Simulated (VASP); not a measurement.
# HgS in VASP: notebook

The runs below take HgS through single point, with LDA.

Everything below comes from runs of VASP 6.6.1. Logs are shortened: lines on timing, memory, paths and dates and some standing lists are left out, and cuts for length are marked.

**1. The cell of the first run**

The cell holds a slab with vacuum, 4 atoms: a = 3.947 Å, b = 3.947 Å, c = 18.834 Å, α = 90.00°, β = 90.00°, γ = 60.00°.

**2. Single point, LDA**

Input file INCAR:

```
ALGO     = Normal         # electronic algorithm
DIPOL    = 0.5 0.5 0.500
EDIFF    = 1E-6           # SCF threshold, eV
EFIELD   = -0.1         
ENCUT    = 400            # plane-wave cutoff, eV
GGA      = CA             # functional
GGA_COMPAT= F            
IDIPOL   = 3            
ISIF     = 2              # what is computed and relaxed
ISMEAR   = -1             # smearing method
LASPH    = T              # aspherical terms in the spheres
LCHARG   = T              # write CHGCAR
LDIPOL   = T            
LELF     = T              # ELF
LREAL    = F              # projectors in reciprocal space
LVACPOTAV= T            
LVHAR    = T            
LWAVE    = F              # write WAVECAR
NBANDS   = 26             # bands
NELM     = 120            # most SCF steps
NELMDL   = -8           
PREC     = Accurate       # precision mode
SIGMA    = 0.1            # smearing width, eV
```

Input file KPOINTS:

```
k-points
0
Gamma
  4 4 1
```

Input file POSCAR:

```
HgS
1.0
    3.9467380000      0.0000000000      0.0000000000
    1.9733690000      3.4179753701      0.0000000000
    0.0000000000      0.0000000000     18.8337471242
Hg S
2 2
Direct
    0.0000000000      0.0000000000      0.3716732498
    0.3333333333      0.3333333333      0.5427755834
    0.6666666667      0.6666666667      0.4572244166
    1.0000000000      0.0000000000      0.6283267502
```

Potentials or basis: VASP PAW LDA potentials, release 64 (Hg, S).

The run is started by

```bash
$ cat potpaw_LDA.64/Hg/POTCAR potpaw_LDA.64/S/POTCAR > POTCAR
$ mpirun -np 1 vasp_std > vasp.out
```

OUTCAR:

```text
EDIFF = 1E-6
   ENCUT = 400
   GGA = CA
   ISIF = 2
   ISMEAR = -1
   LASPH = T
   LREAL = F
   NELM = 120
   NELMDL = -8
   PREC = Accurate

 ion  position               nearest neighbor table
   1  0.000  0.000  0.372-   3 2.79   3 2.79   3 2.79
   2  0.333  0.333  0.543-   4 2.79   3 2.79   3 2.79   4 2.79   4 2.79   3 2.79
   3  0.667  0.667  0.457-   2 2.79   1 2.79   2 2.79   1 2.79   1 2.79   2 2.79
   4  0.000  0.000  0.628-   2 2.79   2 2.79   2 2.79

  LATTYP: Found a hexagonal cell.
 ALAT       =     3.9467380000
 C/A-ratio  =     4.7719780548

  Lattice vectors:

 A1 = (  -1.9733690000,  -3.4179753701,   0.0000000000)
 A2 = (   3.9467380000,   0.0000000000,   0.0000000000)
 A3 = (   0.0000000000,   0.0000000000,  18.8337471242)

Analysis of symmetry for initial positions (statically):
=====================================================================
 Subroutine PRICEL returns:
 Original cell was already a primitive cell.

 Routine SETGRP: Setting up the symmetry group for a
 hexagonal supercell.

 Subroutine GETGRP returns: Found  6 space group operations
 (whereof  6 operations were pure point group operations)
 out of a pool of 24 trial point group operations.

The static configuration has the point symmetry C_3v.

Analysis of symmetry for dynamics (positions and initial velocities):
=====================================================================
 An external electric field (EFIELD) may reduce the allowed symmetry operations
 Subroutine PRICEL returns:
 Original cell was already a primitive cell.

 Routine SETGRP: Setting up the symmetry group for a
 hexagonal supercell.

 Subroutine GETGRP returns: Found  6 space group operations
 (whereof  6 operations were pure point group operations)
 out of a pool of 24 trial point group operations.

The dynamic configuration has the point symmetry C_3v.

 Subroutine INISYM returns: Found  6 space group operations
 (whereof  6 operations are pure point group operations),
 and found     1 'primitive' translations

----------------------------------------------------------------------------------------

                                     Primitive cell

  volume of cell :     254.0645

  direct lattice vectors                    reciprocal lattice vectors
     3.946738000  0.000000000  0.000000000     0.253373799 -0.146285431  0.000000000
     1.973369000  3.417975370  0.000000000     0.000000000  0.292570862  0.000000000
     0.000000000  0.000000000 18.833747124     0.000000000  0.000000000  0.053096179

  length of vectors
     3.946738000  3.946738000 18.833747124     0.292570862  0.292570862  0.053096179

  position of ions in fractional coordinates (direct lattice)
     0.000000000  0.000000000  0.371673250
     0.333333333  0.333333333  0.542775583
     0.666666667  0.666666667  0.457224417
     0.000000000  0.000000000  0.628326750

  ion indices of the primitive-cell ions
   primitive index   ion index
                 1           1
                 2           2
                 3           3
                 4           4

----------------------------------------------------------------------------------------

 KPOINTS: k-points

Automatic generation of k-mesh.
 Grid dimensions read from file:
 generate k-points for:    4    4    1

 Generating k-lattice:

  Cartesian coordinates                     Fractional coordinates (reciprocal lattice)
     0.063343450 -0.036571358  0.000000000     0.250000000 -0.000000000  0.000000000
     0.000000000  0.073142715  0.000000000     0.000000000  0.250000000  0.000000000
     0.000000000  0.000000000  0.053096179     0.000000000  0.000000000  1.000000000

  Length of vectors
     0.073142715  0.073142715  0.053096179

  Shift w.r.t. Gamma in fractional coordinates (k-lattice)
     0.000000000  0.000000000  0.000000000

 Subroutine IBZKPT returns following result:
 ===========================================

 Found      4 irreducible k-points:

 Following reciprocal coordinates:
            Coordinates               Weight
  0.000000  0.000000  0.000000      1.000000
  0.250000  0.000000  0.000000      6.000000
  0.500000  0.000000  0.000000      3.000000
  0.500000  0.250000  0.000000      6.000000
   k-points           NKPTS =      4   k-points in BZ     NKDIM =      4   number of bands    NBANDS=     26
   number of dos      NEDOS =    301   number of ions     NIONS =      4
   total plane-waves  NPLWV =  98784
   dimension x,y,z NGX =    28 NGY =   28 NGZ =  126
   dimension x,y,z NGXF=    56 NGYF=   56 NGZF=  252
   ions per type =               2   2
   NGX,Y,Z   is equivalent  to a cutoff of  11.79, 11.79, 11.12 a.u.
   NGXF,Y,Z  is equivalent  to a cutoff of  23.59, 23.59, 22.24 a.u.
 SYSTEM =  unknown system
   PREC   = accura    normal or accurate (medium, high low for compatibility)
   ISTART =      0    job   : 0-new  1-cont  2-samecut
   ICHARG =      2    charge: 1-file 2-atom 10-const
   ISPIN  =      1    spin polarized calculation?
   LNONCOLLINEAR =      F non collinear calculations
   LSORBIT =      F    spin-orbit coupling
   LASPH  =      T    aspherical Exc in radial PAW
   ENCUT  =  400.0 eV  29.40 Ry    5.42 a.u.   6.44  6.44 30.71*2*pi/ulx,y,z
   NELM   =    120;   NELMIN=  2; NELMDL= -8     # of ELM steps
   EDIFF  = 0.1E-05   stopping-criterion for ELM
   LREAL  =      F    real-space projection
   EDIFFG = 0.1E-04   stopping-criterion for IOM
   NSW    =      0    number of steps for IOM
   IBRION =     -1    ionic relax: 0-MD 1-quasi-New 2-CG
   NFREE  =      0    steps in history (QN), initial steepest desc. (CG)
   ISIF   =      2    stress and relaxation
   ISYM   =      2    0-nonsym 1-usesym 2-fastsym
   POTIM  = 0.5000    time-step for ionic-motion
   TEBEG  =    0.0;   TEEND  =   0.0 temperature during run
   PSTRESS=    0.0 pullay stress
   NELECT =      36.0000    total number of electrons
   NUPDOWN=      -1.0000    fix difference up-down
   EMIN   =  10.00;   EMAX   =-10.00  energy-range for DOS
   EFERMI =   0.00;   METHOD = LEGACY
   ISMEAR =    -1;   SIGMA  =   0.10  broadening in eV -4-tet -1-fermi 0-gaus
   EFERMI_NEDOS =   21; number of points for ismear=-14 and -15
   IALGO  =     38    algorithm
   IMIX   =      4    mixing-type and parameters
     AMIX     =   0.40;   BMIX     =  1.00
     AMIX_MAG =   1.60;   BMIX_MAG =  1.00
  volume/ion in A,a.u.               =      63.52       428.63
  Fermi-wavevector in a.u.,A,eV,Ry     =   0.853482  1.612847  9.910912  0.728431
  Thomas-Fermi vector in A             =   1.969931
   LORBIT       =      0    0 simple, 1 ext, 2 COOP (PROOUT), +10 PAW based schemes
   GGA     = CA    functional components
   LHFCALC =     F    Hartree Fock is set to
   AEXX    =    0.0000 exact exchange contribution
   IVDW    =     0    specifies the selected vdW correction
   LEPSILON=     F    determine dielectric tensor
   LRPA    =     F    only Hartree local field effects (RPA)
 non-spin polarized calculation
  energy-cutoff  :      400.00
  volume of cell :      254.06
 maximum number of plane-waves:      4657
 NGX is ok and might be reduce to    28
   NGX = 13   NGY = 13   NGZ = 61

 dipolmoment           0.000000      0.000000     -0.000003 electrons x Angstroem

 number of electron      36.0000000 magnetization

 dipolmoment           0.000000      0.000000      0.098586 electrons x Angstroem

 Free energy of the ion-electron system (eV)
  ---------------------------------------------------
  ext. energy  EPLUGINS =         0.00000000
  ---------------------------------------------------
  free energy    TOTEN  =        -9.34591131 eV

  energy without entropy =       -9.20663475  energy(sigma->0) =       -9.27627303

 E-fermi :  -2.8280     XC(G=0):  -4.5255

 val. band max:       -2.9646382731   @ k =   0.5000   0.0000   0.0000
 cond. band min:      -2.8275556575   @ k =   0.2500   0.0000   0.0000
 fundamental gap:      0.1370826156
 Fermi energy:        -2.8280266693

 k-point     1 :       0.0000    0.0000    0.0000
  band No.  band energies     occupation
      1     -15.6937      2.00000
      2     -14.2972      2.00000
      3      -9.4152      2.00000
      4      -9.3470      2.00000
      5      -9.3470      2.00000
      6      -8.9736      2.00000
[... 18 lines left out ...]
     25       3.6865      0.00000
     26       3.9890      0.00000

 k-point     2 :       0.2500    0.0000    0.0000
  band No.  band energies     occupation
      1     -15.4127      2.00000
      2     -14.1482      2.00000
      3      -9.3403      2.00000
      4      -9.2871      2.00000
      5      -9.2743      2.00000
      6      -9.0371      2.00000
[... 18 lines left out ...]
     25       4.0851      0.00000
     26       4.2460      0.00000

 k-point     3 :       0.5000    0.0000    0.0000
  band No.  band energies     occupation
      1     -15.1205      2.00000
      2     -13.9473      2.00000
      3      -9.4843      2.00000
      4      -9.3192      2.00000
      5      -9.3019      2.00000
      6      -9.1113      2.00000
[... 18 lines left out ...]
     25       4.3058      0.00000
     26       4.6453      0.00000

 k-point     4 :       0.5000    0.2500    0.0000
  band No.  band energies     occupation
      1     -15.1231      2.00000
      2     -13.9543      2.00000
      3      -9.3670      2.00000
      4      -9.2828      2.00000
      5      -9.2429      2.00000
      6      -9.0131      2.00000
[... 18 lines left out ...]
     25       4.2115      0.00000
     26       4.4811      0.00000

------------------------ aborting loop because EDIFF is reached ----------------------------------------

  FORCE on cell =-STRESS in cart. coord.  units (eV):
  Direction    XX          YY          ZZ          XY          YZ          ZX
  --------------------------------------------------------------------------------------
  -------------------------------------------------------------------------------------
  Total       -4.4770009     -4.4770009     -4.6927689      0.0000000     -0.0000000      0.0000000
  in kB      -28.2327904    -28.2327904    -29.5934629      0.0000000     -0.0000000      0.0000000
  external PRESSURE =     -28.6863479 kB  Pullay stress =       0.0000000 kB

 VOLUME and BASIS-vectors are now :
 -----------------------------------------------------------------------------
  energy-cutoff  :      400.00
  volume of cell :      254.06
      direct lattice vectors                 reciprocal lattice vectors
     3.946738000  0.000000000  0.000000000     0.253373799 -0.146285431  0.000000000
     1.973369000  3.417975370  0.000000000     0.000000000  0.292570862  0.000000000
     0.000000000  0.000000000 18.833747124     0.000000000  0.000000000  0.053096179

 POSITION                                       TOTAL-FORCE (eV/Angst)
 -----------------------------------------------------------------------------------
      0.00000      0.00000      7.00000         0.000000      0.000000      0.768533
      1.97337      1.13933     10.22250        -0.000000     -0.000000      1.106043
      3.94674      2.27865      8.61125         0.000000     -0.000000     -0.260779
      0.00000      0.00000     11.83375        -0.000000     -0.000000     -1.613797
 -----------------------------------------------------------------------------------
    total drift:                                0.000000      0.000000      0.000414

  FREE ENERGIE OF THE ION-ELECTRON SYSTEM (eV)
  ---------------------------------------------------
  free  energy   TOTEN  =        -9.3459113071 eV

  energy  without entropy=       -9.2066347489  energy(sigma->0) =       -9.27627303

 vacuum level on the upper side and lower side of the slab         4.357         1.563
```

Run time: 23 s. Hardware: 1 thread of Intel Xeon 6975P-C (Granite Rapids), shared host; peak memory 0.22 GiB.

What came out:

- Free energy: -9.3459 eV
- Largest force: 1.614 eV/Å
- Band gap on the k mesh: zero (band 18 reaches -2.62 eV, above the bottom of band 19 at -2.96 eV)

Forces in eV/Å, atoms in the order of the input:
```
Hg   0.000  0.000  0.769
Hg   0.000  0.000  1.106
S    0.000  0.000 -0.261
S    0.000  0.000 -1.614
```

Levels at points of the mesh, in eV from the Fermi level:
```
           k point  band 15  band 16  band 17  band 18  band 19  band 20
(0.00, 0.00, 0.00)    -0.83    -0.83    -0.40     0.21     0.21     1.99
(0.50, 0.00, 0.00)    -2.50    -1.72    -0.88    -0.41    -0.14     2.18
```

Caveat: the k points lie up to 0.46 Å⁻¹ apart; spin-orbit coupling is left out, which moves the levels of the heavy elements.

**3. Single point, LDA**

Input file INCAR:

```
SYSTEM = HgS
  PREC = Accurate
  ENCUT = 400
  EDIFF = 1E-6
  ISMEAR = -1
  SIGMA = 0.1
  LREAL = .False.
  LASPH = .True.
  NELM = 120
  ALGO = Normal
  ISIF = 2
  LWAVE = .False.
  LCHARG = .True.
  LDIPOL = .True.
  IDIPOL = 3
  DIPOL = 0.5 0.5 0.500
  LELF = .True.
  LVHAR = .True.
  LVACPOTAV = .True.
  NBANDS = 26
  EFIELD = -0.2
  GGA_COMPAT = .False.
  NELMDL = -8
```

Input file KPOINTS:

```
regular mesh
0
Gamma
  4 4 1
  0 0 0
```

POSCAR is that of step 2.

Potentials or basis: VASP PAW LDA potentials, release 64 (Hg, S).

The run is started by

```bash
$ cat potpaw_LDA.64/Hg/POTCAR potpaw_LDA.64/S/POTCAR > POTCAR
$ mpirun -np 1 vasp_std > vasp.out
```

It took 23 s on 1 thread of Intel Xeon 6975P-C (Granite Rapids), shared host; peak memory 0.23 GiB.

Results (log left out):

```yaml
Free_energy: -9.3387 eV
Largest_force: 1.616 eV/Å
Band_gap_on_the_k_mesh: zero (band 18 reaches -2.64 eV, above the bottom of band 19 at -2.98 eV)
```

Forces in eV/Å, atoms in the order of the input:
```
Hg   0.000  0.000  0.758
Hg   0.000  0.000  1.107
S    0.000  0.000 -0.250
S    0.000  0.000 -1.616
```

Levels at points of the mesh, in eV from the Fermi level:
| k point | band 14 | band 15 | band 16 | band 17 | band 18 | band 19 | band 20 | band 21 |
| --- | --- | --- | --- | --- | --- | --- | --- | --- |
| (0.00, 0.00, 0.00) | -2.81 | -0.83 | -0.83 | -0.40 | 0.21 | 0.21 | 1.97 | 3.53 |
| (0.50, 0.00, 0.00) | -3.48 | -2.50 | -1.72 | -0.88 | -0.41 | -0.13 | 2.18 | 2.96 |

Caveat: the k points lie up to 0.46 Å⁻¹ apart; spin-orbit coupling is left out, which moves the levels of the heavy elements.
